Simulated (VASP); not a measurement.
# InSb3 (P4/mmm) in VASP: further runs

The runs below take InSb3 through single point, with PBE.

Program: VASP 6.6.1. These are calculated values, not measurements. Logs are shortened: lines on timing, memory, paths and dates and some standing lists are left out, and cuts for length are marked.

## (1) The cell of the first run

It takes space group P4/mmm (No. 123, tetragonal). Conventional cell: a = 5.057 Å, b = 5.057 Å, c = 4.479 Å, α = 90.00°, β = 90.00°, γ = 90.00°. In (site symmetry 4/mmm) has 12 Sb at 3.38 to 3.58 Å and 2 In at 4.48 Å within 4.5 Å. Sb (site symmetry mmm) has 4 In at 3.38 Å and 10 Sb at 3.38 to 4.48 Å within 4.5 Å. Within 4.5 Å of Sb (site symmetry 4/mmm) lie 10 Sb at 3.38 to 4.48 Å and 4 In at 3.58 Å.

## (2) Single point, PBE (28.63 Å³/atom)

Input file INCAR:

```
SYSTEM = InSb3
  ALGO = Normal
  EDIFF = 1E-7
  ENCUT = 520
  GGA = PE
  ISIF = 2
  ISMEAR = 0
  LASPH = .True.
  LCHARG = .False.
  LREAL = .False.
  LWAVE = .False.
  NBANDS = 22
  NELM = 80
  PREC = Accurate
  SIGMA = 0.15
```

Input file KPOINTS:

```
k-points
0
Gamma
  10 10 10
  0 0 0
```

Input file POSCAR:

```
InSb3
1.0
    5.0567910734      0.0000000000      0.0000000000
    0.0000000000      5.0567910734      0.0000000000
    0.0000000000      0.0000000000      4.4787998538
In Sb
1 3
Direct
    0.0000000000      0.0000000000      0.0000000000
    0.5000000000      0.0000000000      0.5000000000
    0.0000000000      0.5000000000      0.5000000000
    0.5000000000      0.5000000000      0.0000000000
```

Potentials or basis: VASP PAW PBE potentials, release 64 (In_d, Sb).

Run with:

```bash
$ cat potpaw_PBE.64/In_d/POTCAR potpaw_PBE.64/Sb/POTCAR > POTCAR
$ mpirun -np 1 vasp_std > vasp.out
```

OUTCAR:

```text
SYSTEM = InSb3
   EDIFF = 1E-7
   ENCUT = 520
   GGA = PE
   ISIF = 2
   ISMEAR = 0
   LASPH = .True.
   LREAL = .False.
   NELM = 80
   PREC = Accurate

 ion  position               nearest neighbor table
   1  0.000  0.000  0.000-   2 3.38   3 3.38   2 3.38   3 3.38   3 3.38   3 3.38   2 3.38   2 3.38
                             4 3.58   4 3.58   4 3.58   4 3.58
   2  0.500  0.000  0.500-   1 3.38   4 3.38   1 3.38   4 3.38   4 3.38   4 3.38   1 3.38   1 3.38
                             3 3.58   3 3.58   3 3.58   3 3.58
   3  0.000  0.500  0.500-   1 3.38   4 3.38   1 3.38   4 3.38   1 3.38   1 3.38   4 3.38   4 3.38
                             2 3.58   2 3.58   2 3.58   2 3.58
   4  0.500  0.500  0.000-   2 3.38   3 3.38   2 3.38   3 3.38   2 3.38   2 3.38   3 3.38   3 3.38
                             1 3.58   1 3.58   1 3.58   1 3.58

  LATTYP: Found a simple tetragonal cell.
 ALAT       =     5.0567910734
 C/A-ratio  =     0.8857000000

  Lattice vectors:

 A1 = (   5.0567910734,   0.0000000000,   0.0000000000)
 A2 = (   0.0000000000,   5.0567910734,   0.0000000000)
 A3 = (   0.0000000000,   0.0000000000,   4.4787998538)

Analysis of symmetry for initial positions (statically):
=====================================================================
 Subroutine PRICEL returns:
 Original cell was already a primitive cell.

 Routine SETGRP: Setting up the symmetry group for a
 simple tetragonal supercell.

 Subroutine GETGRP returns: Found 16 space group operations
 (whereof 16 operations were pure point group operations)
 out of a pool of 16 trial point group operations.

The static configuration has the point symmetry D_4h.

Analysis of symmetry for dynamics (positions and initial velocities):
=====================================================================
 Subroutine PRICEL returns:
 Original cell was already a primitive cell.

 Routine SETGRP: Setting up the symmetry group for a
 simple tetragonal supercell.

 Subroutine GETGRP returns: Found 16 space group operations
 (whereof 16 operations were pure point group operations)
 out of a pool of 16 trial point group operations.

The dynamic configuration has the point symmetry D_4h.

 Subroutine INISYM returns: Found 16 space group operations
 (whereof 16 operations are pure point group operations),
 and found     1 'primitive' translations

----------------------------------------------------------------------------------------

                                     Primitive cell

  volume of cell :     114.5280

  direct lattice vectors                    reciprocal lattice vectors
     5.056791073  0.000000000  0.000000000     0.197753869  0.000000000  0.000000000
     0.000000000  5.056791073  0.000000000     0.000000000  0.197753869  0.000000000
     0.000000000  0.000000000  4.478799854     0.000000000  0.000000000  0.223274099

  length of vectors
     5.056791073  5.056791073  4.478799854     0.197753869  0.197753869  0.223274099

  position of ions in fractional coordinates (direct lattice)
     0.000000000  0.000000000  0.000000000
     0.500000000  0.000000000  0.500000000
     0.000000000  0.500000000  0.500000000
     0.500000000  0.500000000  0.000000000

  ion indices of the primitive-cell ions
   primitive index   ion index
                 1           1
                 2           2
                 3           3
                 4           4

----------------------------------------------------------------------------------------

 KPOINTS: k-points

Automatic generation of k-mesh.
 Grid dimensions read from file:
 generate k-points for:   10   10   10

 Generating k-lattice:

  Cartesian coordinates                     Fractional coordinates (reciprocal lattice)
     0.019775387  0.000000000  0.000000000     0.100000000  0.000000000  0.000000000
     0.000000000  0.019775387  0.000000000     0.000000000  0.100000000  0.000000000
     0.000000000  0.000000000  0.022327410     0.000000000  0.000000000  0.100000000

  Length of vectors
     0.019775387  0.019775387  0.022327410

  Shift w.r.t. Gamma in fractional coordinates (k-lattice)
     0.000000000  0.000000000  0.000000000

 Subroutine IBZKPT returns following result:
 ===========================================

 Found    126 irreducible k-points:

 Following reciprocal coordinates:
            Coordinates               Weight
  0.000000  0.000000  0.000000      1.000000
  0.100000  0.000000  0.000000      4.000000
  0.200000  0.000000  0.000000      4.000000
  0.300000  0.000000  0.000000      4.000000
  0.400000  0.000000  0.000000      4.000000
  0.500000  0.000000  0.000000      2.000000
[... 16 lines left out ...]
  0.100000  0.000000  0.100000      8.000000
  0.200000  0.000000  0.100000      8.000000
 [... further k-points ...]
   k-points           NKPTS =    126   k-points in BZ     NKDIM =    126   number of bands    NBANDS=     22
   number of dos      NEDOS =    301   number of ions     NIONS =      4
   total plane-waves  NPLWV =  57600
   dimension x,y,z NGX =    40 NGY =   40 NGZ =   36
   dimension x,y,z NGXF=    80 NGYF=   80 NGZF=   72
   ions per type =               1   3
   NGX,Y,Z   is equivalent  to a cutoff of  13.15, 13.15, 13.36 a.u.
   NGXF,Y,Z  is equivalent  to a cutoff of  26.30, 26.30, 26.73 a.u.
 SYSTEM =  InSb3
   PREC   = accura    normal or accurate (medium, high low for compatibility)
   ISTART =      0    job   : 0-new  1-cont  2-samecut
   ICHARG =      2    charge: 1-file 2-atom 10-const
   ISPIN  =      1    spin polarized calculation?
   LNONCOLLINEAR =      F non collinear calculations
   LSORBIT =      F    spin-orbit coupling
   LASPH  =      T    aspherical Exc in radial PAW
   ENCUT  =  520.0 eV  38.22 Ry    6.18 a.u.   9.40  9.40  8.33*2*pi/ulx,y,z
   NELM   =     80;   NELMIN=  2; NELMDL= -5     # of ELM steps
   EDIFF  = 0.1E-06   stopping-criterion for ELM
   LREAL  =      F    real-space projection
   EDIFFG = 0.1E-05   stopping-criterion for IOM
   NSW    =      0    number of steps for IOM
   IBRION =     -1    ionic relax: 0-MD 1-quasi-New 2-CG
   NFREE  =      0    steps in history (QN), initial steepest desc. (CG)
   ISIF   =      2    stress and relaxation
   ISYM   =      2    0-nonsym 1-usesym 2-fastsym
   POTIM  = 0.5000    time-step for ionic-motion
   TEBEG  =    0.0;   TEEND  =   0.0 temperature during run
   PSTRESS=    0.0 pullay stress
   NELECT =      28.0000    total number of electrons
   NUPDOWN=      -1.0000    fix difference up-down
   EMIN   =  10.00;   EMAX   =-10.00  energy-range for DOS
   EFERMI =   0.00;   METHOD = LEGACY
   ISMEAR =     0;   SIGMA  =   0.15  broadening in eV -4-tet -1-fermi 0-gaus
   EFERMI_NEDOS =   21; number of points for ismear=-14 and -15
   IALGO  =     38    algorithm
   IMIX   =      4    mixing-type and parameters
     AMIX     =   0.40;   BMIX     =  1.00
     AMIX_MAG =   1.60;   BMIX_MAG =  1.00
  volume/ion in A,a.u.               =      28.63       193.22
  Fermi-wavevector in a.u.,A,eV,Ry     =   1.023663  1.934442 14.257350  1.047886
  Thomas-Fermi vector in A             =   2.157408
   LORBIT       =      0    0 simple, 1 ext, 2 COOP (PROOUT), +10 PAW based schemes
   GGA     = PE    functional components
   LHFCALC =     F    Hartree Fock is set to
   AEXX    =    0.0000 exact exchange contribution
   IVDW    =     0    specifies the selected vdW correction
   LEPSILON=     F    determine dielectric tensor
   LRPA    =     F    only Hartree local field effects (RPA)
 non-spin polarized calculation
 Gauss-broadening in eV      SIGMA  =   0.15
  energy-cutoff  :      520.00
  volume of cell :      114.53
 maximum number of plane-waves:      3120
 NGX is ok and might be reduce to    40

 number of electron      28.0000009 magnetization

 Free energy of the ion-electron system (eV)
  ---------------------------------------------------
  ext. energy  EPLUGINS =         0.00000000
  ---------------------------------------------------
  free energy    TOTEN  =       -14.25560531 eV

  energy without entropy =      -14.23093761  energy(sigma->0) =      -14.24327146

 E-fermi :   7.4054     XC(G=0):  -9.9242

 val. band max:        7.4023576533   @ k =   0.4000   0.1000   0.3000
 cond. band min:       7.4092238578   @ k =   0.2000   0.0000   0.4000
 fundamental gap:      0.0068662045
 Fermi energy:         7.4054302012

 k-point     1 :       0.0000    0.0000    0.0000
  band No.  band energies     occupation
      1      -7.0614      2.00000
      2      -7.0423      2.00000
      3      -7.0359      2.00000
      4      -7.0337      2.00000
      5      -7.0337      2.00000
      6      -4.4981      2.00000
[... 14 lines left out ...]
     21      12.5863      0.00000
     22      12.9773      0.00000

 k-point     2 :       0.1000    0.0000    0.0000
  band No.  band energies     occupation
      1      -7.0603      2.00000
      2      -7.0419      2.00000
      3      -7.0365      2.00000
      4      -7.0344      2.00000
      5      -7.0336      2.00000
      6      -4.4444      2.00000
[... 14 lines left out ...]
     21      12.7297      0.00000
     22      13.1416      0.00000

 k-point     3 :       0.2000    0.0000    0.0000
  band No.  band energies     occupation
      1      -7.0577      2.00000
      2      -7.0409      2.00000
      3      -7.0381      2.00000
      4      -7.0363      2.00000
      5      -7.0336      2.00000
      6      -4.2853      2.00000
[... 14 lines left out ...]
     21      12.9958      0.00000
     22      13.0398      0.00000

 k-point     4 :       0.3000    0.0000    0.0000
  band No.  band energies     occupation
      1      -7.0545      2.00000
      2      -7.0400      2.00000
      3      -7.0396      2.00000
      4      -7.0387      2.00000
      5      -7.0336      2.00000
      6      -4.0288      2.00000
[... 14 lines left out ...]
     21      12.7187      0.00000
     22      13.3613      0.00000

 k-point     5 :       0.4000    0.0000    0.0000
  band No.  band energies     occupation
      1      -7.0521      2.00000
      2      -7.0416      2.00000
      3      -7.0407      2.00000
      4      -7.0385      2.00000
      5      -7.0335      2.00000
      6      -3.7069      2.00000
[... 14 lines left out ...]
     21      12.2831      0.00000
     22      13.7331      0.00000

 k-point     6 :       0.5000    0.0000    0.0000
  band No.  band energies     occupation
      1      -7.0512      2.00000
      2      -7.0422      2.00000
      3      -7.0414      2.00000
      4      -7.0380      2.00000
      5      -7.0335      2.00000
      6      -3.4962      2.00000
[... 14 lines left out ...]
     21      12.0957      0.00000
     22      13.8520      0.00000

 k-point     7 :       0.1000    0.1000    0.0000
  band No.  band energies     occupation
      1      -7.0593      2.00000
      2      -7.0416      2.00000
      3      -7.0372      2.00000
      4      -7.0344      2.00000
      5      -7.0344      2.00000
      6      -4.3908      2.00000
[... 324 lines left out ...]
      6      -2.6300      2.00000
[... 14 lines left out ...]
     21      11.5783      0.00000
     22      13.8052      0.00000

 k-point    21 :       0.5000    0.5000    0.0000
  band No.  band energies     occupation
      1      -7.0560      2.00000
      2      -7.0410      2.00000
      3      -7.0410      2.00000
      4      -7.0370      2.00000
      5      -7.0359      2.00000
      6      -2.1990      2.00000
[... 14 lines left out ...]
     21      11.6324      0.00000
     22      13.8100      0.00000

 k-point    22 :       0.0000    0.0000    0.1000
  band No.  band energies     occupation
      1      -7.0605      2.00000
      2      -7.0397      2.00000
      3      -7.0359      2.00000
      4      -7.0353      2.00000
      5      -7.0353      2.00000
      6      -4.4280      2.00000
[... 14 lines left out ...]
     21      13.0671      0.00000
     22      13.2883      0.00000

 k-point    23 :       0.1000    0.0000    0.1000
  band No.  band energies     occupation
      1      -7.0595      2.00000
      2      -7.0394      2.00000
      3      -7.0365      2.00000
      4      -7.0362      2.00000
      5      -7.0353      2.00000
      6      -4.3744      2.00000
[... 14 lines left out ...]
     21      12.8196      0.00000
     22      12.9798      0.00000

 k-point    24 :       0.2000    0.0000    0.1000
  band No.  band energies     occupation
      1      -7.0569      2.00000
      2      -7.0385      2.00000
      3      -7.0382      2.00000
      4      -7.0380      2.00000
      5      -7.0352      2.00000
      6      -4.2153      2.00000
[... 14 lines left out ...]
     21      12.7232      0.00000
     22      13.2034      0.00000

 [... further k-points ...]
[... 5 lines left out ...]
  --------------------------------------------------------------------------------------
  -------------------------------------------------------------------------------------
  Total       -0.9052057     -0.9052057     -1.2165384      0.0000000     -0.0000000      0.0000000
  in kB      -12.6632788    -12.6632788    -17.0186350      0.0000000     -0.0000000      0.0000000
  external PRESSURE =     -14.1150642 kB  Pullay stress =       0.0000000 kB

 VOLUME and BASIS-vectors are now :
 -----------------------------------------------------------------------------
  energy-cutoff  :      520.00
  volume of cell :      114.53
      direct lattice vectors                 reciprocal lattice vectors
     5.056791073  0.000000000  0.000000000     0.197753869  0.000000000  0.000000000
     0.000000000  5.056791073  0.000000000     0.000000000  0.197753869  0.000000000
     0.000000000  0.000000000  4.478799854     0.000000000  0.000000000  0.223274099

 POSITION                                       TOTAL-FORCE (eV/Angst)
 -----------------------------------------------------------------------------------
      0.00000      0.00000      0.00000         0.000000      0.000000      0.000000
      2.52840      0.00000      2.23940         0.000000      0.000000      0.000000
      0.00000      2.52840      2.23940         0.000000      0.000000      0.000000
      2.52840      2.52840      0.00000         0.000000      0.000000      0.000000
 -----------------------------------------------------------------------------------
    total drift:                               -0.000000     -0.000000     -0.000000

  FREE ENERGIE OF THE ION-ELECTRON SYSTEM (eV)
  ---------------------------------------------------
  free  energy   TOTEN  =       -14.2556053103 eV

  energy  without entropy=      -14.2309376068  energy(sigma->0) =      -14.24327146
```

It took 5.8 min on 1 thread of AMD EPYC 7R43 (Zen 3), shared host; peak memory 0.4 GiB.

What came out:

- Free energy: -14.2556 eV
- Pressure: -1.4 GPa
- Band gap on the k mesh: zero (bands 14 and 15 overlap by 3.69 eV)

Caveat: spin-orbit coupling is left out, which moves the levels of the heavy elements.

(Part 1 of 2 ends here.)
